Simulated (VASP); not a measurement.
# Al4Co (Pm-3m) in VASP: notebook, part 2 of 2

VASP 6.6.1. Earlier steps stand in the parts before.

**3. Single point, PBE**

This run uses another cell than the first one, of 18.30 Å³/atom.

Contents of INCAR:

```
SYSTEM = Al4Co
PREC = Accurate
ENCUT = 520
EDIFF = 1E-6
ISMEAR = 0
SIGMA = 0.1
LREAL = .FALSE.
LASPH = .TRUE.
NELM = 80
ALGO = Normal
ISIF = 2
LWAVE = .FALSE.
LCHARG = .TRUE.
GGA = PE
LELF = .TRUE.
LVHAR = .TRUE.
NBANDS = 18
```

Contents of KPOINTS:

```
Automatic mesh
0
G
  8 8 8
  0 0 0
```

Contents of POSCAR:

```
Al4Co
1.0
    4.5065589430      0.0000000000      0.0000000000
    0.0000000000      4.5065589430      0.0000000000
    0.0000000000      0.0000000000      4.5065589430
Al Co
4 1
Direct
    0.5000000000      0.0000000000      0.0000000000
    0.0000000000      0.5000000000      0.0000000000
    0.0000000000      0.0000000000      0.5000000000
    0.5000000000      0.5000000000      0.5000000000
    0.0000000000      0.0000000000      0.0000000000
```

Potentials or basis: VASP PAW PBE potentials, release 64 (Al, Co).

Launch:

```console
cat potpaw_PBE.64/Al/POTCAR potpaw_PBE.64/Co/POTCAR > POTCAR
mpirun -np 1 vasp_std > vasp.out
```

Wall time 24 s (1 thread of Intel Xeon 6975P-C (Granite Rapids), shared host); peak memory 0.22 GiB.

Results (log left out):

```yaml
Free_energy: -21.7149 eV
Pressure: -0.1 GPa
Band_gap_on_the_k_mesh: zero (an odd number of electrons rules out a gap without spin polarisation)
```

Levels at points of the mesh, in eV from the Fermi level:
```csv
k point,band 8,band 9,band 10,band 11,band 12,band 13
"(0.00, 0.00, 0.00)",-1.79,-1.79,-1.79,0.40,0.40,3.45
"(0.50, 0.00, 0.00)",-1.19,-1.19,-0.97,0.41,0.53,0.61
"(0.50, 0.50, 0.00)",-2.18,-1.46,0.11,1.07,1.42,1.42
"(0.50, 0.50, 0.50)",-4.14,-2.17,-2.17,-0.55,-0.55,-0.55
```

Caveat: the run has no spin polarisation. Spin polarisation is off, so any magnetic state and its effect on volume and gap are missing.

**4. Single point, PBE, collinear spin, ferromagnetic start**

This run uses another cell than the first one, of 18.24 Å³/atom.

Contents of INCAR:

```
SYSTEM = Al4Co
ALGO = Normal ; EDIFF = 1E-6
ENCUT = 520 ; GGA = PE
ISIF = 2 ; ISMEAR = 0
ISPIN = 2 ; LASPH = .TRUE.
LCHARG = .TRUE. ; LELF = .TRUE.
LMAXMIX = 4 ; LORBIT = 11
LREAL = .FALSE. ; LVHAR = .TRUE.
LWAVE = .FALSE. ; MAGMOM = 0 0 0 0 3
NBANDS = 22 ; NELM = 150
PREC = Accurate ; SIGMA = 0.1
```

Contents of KPOINTS:

```
k-points
0
G
  4 4 4
  0 0 0
```

POSCAR: that of step 3 with these lines changed.

```diff
@@ -2,5 +2,5 @@
 1.0
-    4.5065589430      0.0000000000      0.0000000000
-    0.0000000000      4.5065589430      0.0000000000
-    0.0000000000      0.0000000000      4.5065589430
+    4.5009466086      0.0000000000      0.0000000000
+    0.0000000000      4.5009466086      0.0000000000
+    0.0000000000      0.0000000000      4.5009466086
 Al Co
```

Launch:

```console
cat potpaw_PBE.64/Al/POTCAR potpaw_PBE.64/Co/POTCAR > POTCAR
mpirun -np 1 vasp_std > vasp.out
```

Run time: 21 s. Hardware: 1 thread of Intel Xeon 6975P-C (Granite Rapids), shared host; peak memory 0.24 GiB.

The run converged. Its results:

- Free energy: -21.6973 eV
- Pressure: 0.2 GPa
- Net moment: 0.00 μB per cell
- Valence electrons inside the program's atomic spheres: Al 0.78, 0.74 (each value once); Co 8.76

Levels at points of the mesh, in eV from the Fermi level:
Spin up:
```tsv
k point	band 6	band 7	band 8	band 9	band 10	band 11	band 12	band 13	band 14	band 15
(0.00, 0.00, 0.00)	-2.65	-2.43	-1.79	-1.79	-1.79	0.41	0.41	3.47	3.47	3.47
(0.50, 0.00, 0.00)	-2.37	-1.75	-1.19	-1.19	-0.95	0.41	0.53	0.62	0.62	1.77
(0.50, 0.50, 0.00)	-2.19	-2.18	-2.18	-1.45	0.11	1.07	1.43	1.43	2.27	2.45
(0.50, 0.50, 0.50)	-4.14	-4.14	-4.14	-2.17	-2.17	-0.54	-0.54	-0.54	8.48	8.48
```
Spin down:
```csv
k point,band 6,band 7,band 8,band 9,band 10,band 11,band 12,band 13,band 14,band 15
"(0.00, 0.00, 0.00)",-2.65,-2.43,-1.79,-1.79,-1.79,0.41,0.41,3.47,3.47,3.47
"(0.50, 0.00, 0.00)",-2.37,-1.75,-1.19,-1.19,-0.95,0.41,0.53,0.62,0.62,1.77
"(0.50, 0.50, 0.00)",-2.19,-2.18,-2.18,-1.45,0.11,1.07,1.43,1.43,2.27,2.45
"(0.50, 0.50, 0.50)",-4.14,-4.14,-4.14,-2.17,-2.17,-0.54,-0.54,-0.54,8.48,8.48
```

**5. Single point, PBE**

This run uses another cell than the first one: it holds 10 atoms, not 5.

Contents of INCAR:

```
PREC = Accurate
ENCUT = 520
EDIFF = 1E-7
ISMEAR = 0
SIGMA = 0.2
LREAL = False
LASPH = True
NELM = 60
ALGO = Fast
ISIF = 2
LWAVE = False
LCHARG = False
GGA = PE
NBANDS = 32
```

Contents of KPOINTS:

```
Automatic mesh
0
Gamma
  6 6 4
```

Contents of POSCAR:

```
Al4Co
1.0
    4.5065589430      0.0000000000      0.0000000000
    0.0000000000      4.5065589430      0.0000000000
    0.0000000000      0.0000000000      9.0131178859
Al Co
8 2
Direct
    0.5000000000      0.0000000000      0.5000000000
    0.5000000000      0.0000000000      0.0000000000
    0.0000000000      0.5000000000      0.5000000000
    0.0000000000      0.5000000000      0.0000000000
    1.0000000000      0.0000000000      0.2500000000
    1.0000000000      0.0000000000      0.7500000000
    0.5000000000      0.5000000000      0.2500000000
    0.5000000000      0.5000000000      0.7500000000
    0.0000000000      0.0000000000      0.0000000000
    0.0000000000      0.0000000000      0.5000000000
```

Potentials or basis: VASP PAW PBE potentials, release 64 (Al, Co).

Launch:

```console
cat potpaw_PBE.64/Al/POTCAR potpaw_PBE.64/Co/POTCAR > POTCAR
mpirun -np 1 vasp_std > vasp.out
```

OUTCAR:

```text
PREC = Accurate
   ENCUT = 520
   EDIFF = 1E-7
   ISMEAR = 0
   LREAL = False
   LASPH = True
   NELM = 60
   ISIF = 2
   GGA = PE

 ion  position               nearest neighbor table
   1  0.500  0.000  0.500-  10 2.25  10 2.25   7 3.19   8 3.19   5 3.19   7 3.19   8 3.19   5 3.19
                             6 3.19   6 3.19   3 3.19   3 3.19   3 3.19   3 3.19
   2  0.500  0.000  0.000-   9 2.25   9 2.25   7 3.19   8 3.19   5 3.19   7 3.19   8 3.19   5 3.19
                             6 3.19   6 3.19   4 3.19   4 3.19   4 3.19   4 3.19
   3  0.000  0.500  0.500-  10 2.25  10 2.25   7 3.19   8 3.19   5 3.19   5 3.19   6 3.19   6 3.19
                             7 3.19   8 3.19   1 3.19   1 3.19   1 3.19   1 3.19
   4  0.000  0.500  0.000-   9 2.25   9 2.25   7 3.19   8 3.19   5 3.19   5 3.19   6 3.19   6 3.19
                             7 3.19   8 3.19   2 3.19   2 3.19   2 3.19   2 3.19
   5  0.000  0.000  0.250-   9 2.25  10 2.25   3 3.19   4 3.19   1 3.19   2 3.19   3 3.19   4 3.19
                             1 3.19   2 3.19   7 3.19   7 3.19   7 3.19   7 3.19
   6  0.000  0.000  0.750-   9 2.25  10 2.25   3 3.19   4 3.19   1 3.19   2 3.19   3 3.19   4 3.19
                             1 3.19   2 3.19   8 3.19   8 3.19   8 3.19   8 3.19
[... 1064 lines left out ...]
     32      10.1641      0.00000

 [... further k-points ...]

------------------------ aborting loop because EDIFF is reached ----------------------------------------

  FORCE on cell =-STRESS in cart. coord.  units (eV):
  Direction    XX          YY          ZZ          XY          YZ          ZX
  --------------------------------------------------------------------------------------
  -------------------------------------------------------------------------------------
  Total       -0.0935344     -0.0935344     -0.1838774      0.0000000      0.0000000      0.0000000
  in kB       -0.8186849     -0.8186849     -1.6094359      0.0000000      0.0000000      0.0000000
  external PRESSURE =      -1.0822686 kB  Pullay stress =       0.0000000 kB

 VOLUME and BASIS-vectors are now :
 -----------------------------------------------------------------------------
  energy-cutoff  :      520.00
  volume of cell :      183.05
      direct lattice vectors                 reciprocal lattice vectors
     4.506558943  0.000000000  0.000000000     0.221898795  0.000000000  0.000000000
     0.000000000  4.506558943  0.000000000     0.000000000  0.221898795  0.000000000
     0.000000000  0.000000000  9.013117886     0.000000000  0.000000000  0.110949398

 POSITION                                       TOTAL-FORCE (eV/Angst)
 -----------------------------------------------------------------------------------
      2.25328      0.00000      4.50656        -0.000000      0.000000     -0.000000
      2.25328      0.00000      0.00000        -0.000000      0.000000     -0.000000
      0.00000      2.25328      4.50656         0.000000     -0.000000     -0.000000
      0.00000      2.25328      0.00000         0.000000     -0.000000     -0.000000
      0.00000      0.00000      2.25328         0.000000      0.000000     -0.000000
      0.00000      0.00000      6.75984         0.000000      0.000000     -0.000000
      2.25328      2.25328      2.25328         0.000000      0.000000      0.000000
      2.25328      2.25328      6.75984         0.000000      0.000000     -0.000000
      0.00000      0.00000      0.00000        -0.000000      0.000000     -0.000000
      0.00000      0.00000      4.50656        -0.000000      0.000000     -0.000000
 -----------------------------------------------------------------------------------
    total drift:                                0.000000     -0.000000      0.000000

  FREE ENERGIE OF THE ION-ELECTRON SYSTEM (eV)
  ---------------------------------------------------
  free  energy   TOTEN  =       -43.4638664612 eV

  energy  without entropy=      -43.3649032620  energy(sigma->0) =      -43.41438486
```

stdout:

```text
POSCAR found type information on POSCAR AlCo
 POSCAR found :  2 types and      10 ions
 scaLAPACK will be used
 LDA part: xc-table for (Slater+PW92), standard interpolation
 POSCAR, INCAR and KPOINTS ok, starting setup
 FFT: planning ... GRIDC
 FFT: planning ... GRID_SOFT
 FFT: planning ... GRID
 WAVECAR not read
 entering main loop
```

Wall time 1.9 min (1 thread of Intel Xeon 6975P-C (Granite Rapids), shared host); peak memory 0.36 GiB.

What came out:

```yaml
Free_energy: -43.4639 eV
Pressure: -0.1 GPa
Band_gap_on_the_k_mesh: zero (bands 21 and 22 overlap by 1.17 eV)
```

Levels at points of the mesh, in eV from the Fermi level:
| k point | band 18 | band 19 | band 20 | band 21 | band 22 | band 23 |
| --- | --- | --- | --- | --- | --- | --- |
| (0.00, 0.00, 0.00) | -1.15 | -1.15 | -0.92 | 0.45 | 0.45 | 0.45 |
| (0.50, 0.00, 0.00) | -1.15 | -0.92 | 0.15 | 0.45 | 0.58 | 0.66 |
| (0.50, 0.50, 0.00) | -2.13 | -1.41 | -0.50 | -0.50 | -0.50 | 0.15 |
| (0.00, 0.00, 0.50) | -1.56 | -1.14 | -1.14 | 0.49 | 0.49 | 1.78 |
| (0.50, 0.00, 0.50) | -1.31 | -0.53 | -0.53 | 0.53 | 0.53 | 0.81 |
| (0.50, 0.50, 0.50) | -2.14 | -1.67 | -1.67 | -0.27 | -0.27 | -0.07 |

Caveat: the run has no spin polarisation. Spin polarisation is off, so any magnetic state and its effect on volume and gap are missing.
